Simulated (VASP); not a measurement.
# Si3N4 (P6_3/m) in VASP: further runs, part 2 of 3

VASP 6.6.1. The steps go on from the part before.

## (3) Single point, PBE (10.67 Å³/atom)

This run uses another cell than the first one, of 10.67 Å³/atom.

INCAR reads:

```
ALGO = Normal ; EDIFF = 1E-6
ENCUT = 520 ; GGA = PE
ISIF = 2 ; ISMEAR = -1
LASPH = T ; LCHARG = T
LELF = T ; LREAL = F
LVHAR = T ; LWAVE = F
NBANDS = 45 ; NELM = 60
PREC = Accurate ; SIGMA = 0.02
```

KPOINTS reads:

```
k-points
0
Gamma
  4 4 9
```

POSCAR reads:

```
Si3N4
1.0
    7.6674451787      0.0000000000      0.0000000000
   -3.8337225894      6.6402023069      0.0000000000
    0.0000000000      0.0000000000      2.9326946020
Si N
6 8
Direct
    0.1750778936      0.7690455782      0.2500000000
    0.4060323154      0.1750778936      0.7500000000
    0.2309544218      0.4060323154      0.2500000000
    0.8249221064      0.2309544218      0.7500000000
    0.5939676846      0.8249221064      0.2500000000
    0.7690455782      0.5939676846      0.7500000000
    0.3333333333      0.6666666667      0.2500000000
    0.6666666667      0.3333333333      0.7500000000
    0.3300369601      0.0310995518      0.2500000000
    0.2989374083      0.3300369601      0.7500000000
    0.9689004482      0.2989374083      0.2500000000
    0.6699630399      0.9689004482      0.7500000000
    0.7010625917      0.6699630399      0.2500000000
    0.0310995518      0.7010625917      0.7500000000
```

Potentials or basis: VASP PAW PBE potentials, release 64 (Si, N).

The run is started by

```bash
$ cat potpaw_PBE.64/Si/POTCAR potpaw_PBE.64/N/POTCAR > POTCAR
$ mpirun -np 1 vasp_std > vasp.out
```

OUTCAR:

```text
EDIFF = 1E-6
   ENCUT = 520
   GGA = PE
   ISIF = 2
   ISMEAR = -1
   LASPH = T
   LREAL = F
   NELM = 60
   PREC = Accurate

 ion  position               nearest neighbor table
   1  0.175  0.769  0.250-   7 1.74   9 1.75  14 1.75  14 1.75   5 3.02   3 3.02   6 3.08   6 3.08
                             2 3.08   2 3.08
   2  0.406  0.175  0.750-   8 1.74  10 1.75   9 1.75   9 1.75   4 3.02   6 3.02   1 3.08   1 3.08
                             3 3.08   3 3.08
   3  0.231  0.406  0.250-   7 1.74  11 1.75  10 1.75  10 1.75   5 3.02   1 3.02   4 3.08   4 3.08
                             2 3.08   2 3.08
   4  0.825  0.231  0.750-   8 1.74  12 1.75  11 1.75  11 1.75   2 3.02   6 3.02   3 3.08   3 3.08
                             5 3.08   5 3.08
   5  0.594  0.825  0.250-   7 1.74  13 1.75  12 1.75  12 1.75   1 3.02   3 3.02   4 3.08   4 3.08
                             6 3.08   6 3.08
   6  0.769  0.594  0.750-   8 1.74  14 1.75  13 1.75  13 1.75   2 3.02   4 3.02   1 3.08   1 3.08
                             5 3.08   5 3.08
   7  0.333  0.667  0.250-   1 1.74   5 1.74   3 1.74
   8  0.667  0.333  0.750-   4 1.74   2 1.74   6 1.74
   9  0.330  0.031  0.250-   1 1.75   2 1.75   2 1.75
  10  0.299  0.330  0.750-   2 1.75   3 1.75   3 1.75
  11  0.969  0.299  0.250-   3 1.75   4 1.75   4 1.75
  12  0.670  0.969  0.750-   4 1.75   5 1.75   5 1.75
  13  0.701  0.670  0.250-   5 1.75   6 1.75   6 1.75
  14  0.031  0.701  0.750-   6 1.75   1 1.75   1 1.75

  LATTYP: Found a hexagonal cell.
 ALAT       =     7.6674451787
 C/A-ratio  =     0.3824865433

  Lattice vectors:

 A1 = (   7.6674451787,   0.0000000000,   0.0000000000)
 A2 = (  -3.8337225894,   6.6402023069,   0.0000000000)
 A3 = (   0.0000000000,   0.0000000000,   2.9326946020)

Analysis of symmetry for initial positions (statically):
=====================================================================
 Subroutine PRICEL returns:
 Original cell was already a primitive cell.

[... 176 lines left out ...]
 maximum number of plane-waves:      4058
 NGX is ok and might be reduce to    60

 number of electron      63.9999994 magnetization

 Free energy of the ion-electron system (eV)
  ---------------------------------------------------
  ext. energy  EPLUGINS =         0.00000000
  ---------------------------------------------------
  free energy    TOTEN  =      -114.54242725 eV

  energy without entropy =     -114.54242725  energy(sigma->0) =     -114.54242725

 E-fermi :   6.8871     XC(G=0): -10.6948

 val. band max:        6.4869476081   @ k =   0.0000   0.0000   0.2222
 cond. band min:      10.7163288469   @ k =   0.0000   0.0000   0.0000
 fundamental gap:      4.2293812387
 Fermi energy:         6.8870966907

 k-point     1 :       0.0000    0.0000    0.0000
  band No.  band energies     occupation
      1     -11.5351      2.00000
      2     -10.1204      2.00000
      3     -10.1204      2.00000
      4      -9.4938      2.00000
      5      -9.3506      2.00000
      6      -9.3506      2.00000
[... 929 lines left out ...]
     43      14.0510      0.00000
     44      14.1708      0.00000
 [bands above 44 left out]

------------------------ aborting loop because EDIFF is reached ----------------------------------------

  FORCE on cell =-STRESS in cart. coord.  units (eV):
  Direction    XX          YY          ZZ          XY          YZ          ZX
  --------------------------------------------------------------------------------------
  -------------------------------------------------------------------------------------
  Total       -0.7399055     -0.7399055     -1.3936394      0.0000001      0.0000000      0.0000000
  in kB       -7.9394062     -7.9394062    -14.9541655      0.0000006      0.0000000      0.0000000
  external PRESSURE =     -10.2776593 kB  Pullay stress =       0.0000000 kB

 VOLUME and BASIS-vectors are now :
 -----------------------------------------------------------------------------
  energy-cutoff  :      520.00
  volume of cell :      149.31
      direct lattice vectors                 reciprocal lattice vectors
     7.667445179  0.000000000  0.000000000     0.130421539  0.075298911  0.000000000
    -3.833722589  6.640202307  0.000000000     0.000000000  0.150597821  0.000000000
     0.000000000  0.000000000  2.932694602     0.000000000  0.000000000  0.340983340

 POSITION                                       TOTAL-FORCE (eV/Angst)
 -----------------------------------------------------------------------------------
     -1.60591      5.10662      0.73317         0.004587      0.011548     -0.000000
      2.44203      1.16255      2.19952        -0.007707      0.009746      0.000000
      0.21422      2.69614      0.73317        -0.012294     -0.001802     -0.000000
      5.43963      1.53358      2.19952        -0.004587     -0.011548      0.000000
      1.39169      5.47765      0.73317         0.007707     -0.009746     -0.000000
      3.61951      3.94407      2.19952         0.012294      0.001802      0.000000
     -0.00000      4.42680      0.73317         0.000000      0.000000     -0.000000
      3.83372      2.21340      2.19952         0.000000      0.000000      0.000000
      2.41131      0.20651      0.73317        -0.001604     -0.011517     -0.000000
      1.02682      2.19151      2.19952         0.009172     -0.007147     -0.000000
      6.28295      1.98500      0.73317         0.010776      0.004370     -0.000000
      1.42241      6.43369      2.19952         0.001604      0.011517      0.000000
      2.80691      4.44869      0.73317        -0.009172      0.007147      0.000000
     -2.44923      4.65520      2.19952        -0.010776     -0.004370      0.000000
 -----------------------------------------------------------------------------------
    total drift:                               -0.000000      0.000000      0.000000

  FREE ENERGIE OF THE ION-ELECTRON SYSTEM (eV)
  ---------------------------------------------------
  free  energy   TOTEN  =      -114.5424272508 eV

  energy  without entropy=     -114.5424272507  energy(sigma->0) =     -114.54242725
```

OSZICAR:

```text
N       E                     dE             d eps       ncg     rms          rms(c)
DAV:   1     0.285589856570E+03    0.28559E+03   -0.31454E+04  1800   0.131E+03
DAV:   2    -0.107228547623E+03   -0.39282E+03   -0.37425E+03  2305   0.277E+02
DAV:   3    -0.130521644790E+03   -0.23293E+02   -0.23140E+02  2312   0.711E+01
DAV:   4    -0.130893229296E+03   -0.37158E+00   -0.37036E+00  2256   0.964E+00
DAV:   5    -0.130902300316E+03   -0.90710E-02   -0.90600E-02  2227   0.145E+00    0.288E+01
DAV:   6    -0.114624193415E+03    0.16278E+02   -0.58667E+01  2158   0.306E+01    0.128E+01
DAV:   7    -0.114582381408E+03    0.41812E-01   -0.29487E+00  2280   0.706E+00    0.617E+00
DAV:   8    -0.114539858064E+03    0.42523E-01   -0.15647E-01  2211   0.194E+00    0.215E+00
DAV:   9    -0.114539744455E+03    0.11361E-03   -0.36104E-02  2264   0.994E-01    0.313E-01
DAV:  10    -0.114541681682E+03   -0.19372E-02   -0.40811E-03  2051   0.277E-01    0.175E-01
DAV:  11    -0.114542364468E+03   -0.68279E-03   -0.96189E-04  2072   0.159E-01    0.289E-02
DAV:  12    -0.114542405005E+03   -0.40537E-04   -0.59259E-05  2208   0.417E-02    0.114E-02
DAV:  13    -0.114542422822E+03   -0.17817E-04   -0.17978E-05  2024   0.205E-02    0.497E-03
DAV:  14    -0.114542426692E+03   -0.38706E-05   -0.35536E-06  2016   0.962E-03    0.298E-03
DAV:  15    -0.114542427251E+03   -0.55847E-06   -0.15133E-06  1640   0.525E-03
   1 F= -.11454243E+03 E0= -.11454243E+03  d E =-.401353E-10
```

stdout:

```text
POSCAR found type information on POSCAR SiN
 POSCAR found :  2 types and      14 ions
 scaLAPACK will be used
 LDA part: xc-table for (Slater+PW92), standard interpolation
 POSCAR, INCAR and KPOINTS ok, starting setup
 FFT: planning ... GRIDC
 FFT: planning ... GRID_SOFT
 FFT: planning ... GRID
 WAVECAR not read
 entering main loop
```

It took 2.5 min on 1 thread of Intel Xeon 8481C, shared host; peak memory 0.32 GiB.

What came out:

```yaml
Free_energy: -114.5424 eV
Pressure: -1.0 GPa
Largest_force: 0.012 eV/Å
Band_gap_on_the_k_mesh: 4.23 eV (least direct gap 4.41 eV)
```

Forces on the atoms (eV/Å):
```
Si   0.005  0.012  0.000
Si  -0.008  0.010  0.000
Si  -0.012 -0.002  0.000
Si  -0.005 -0.012  0.000
Si   0.008 -0.010  0.000
Si   0.012  0.002  0.000
N    0.000  0.000  0.000
N    0.000  0.000  0.000
N   -0.002 -0.012  0.000
N    0.009 -0.007  0.000
N    0.011  0.004  0.000
N    0.002  0.012  0.000
N   -0.009  0.007  0.000
N   -0.011 -0.004  0.000
```

Levels at points of the mesh, in eV from the valence-band top:
```
           k point  band 29  band 30  band 31  band 32  band 33  band 34  band 35  band 36
(0.00, 0.00, 0.00)    -1.24    -0.44    -0.37    -0.18     4.23     4.57     4.76     4.76
(0.50, 0.00, 0.00)    -1.30    -0.74    -0.31    -0.24     4.50     4.60     4.76     5.14
```

A k mesh can miss the band edges.

(Continued in part 3 of 3.)
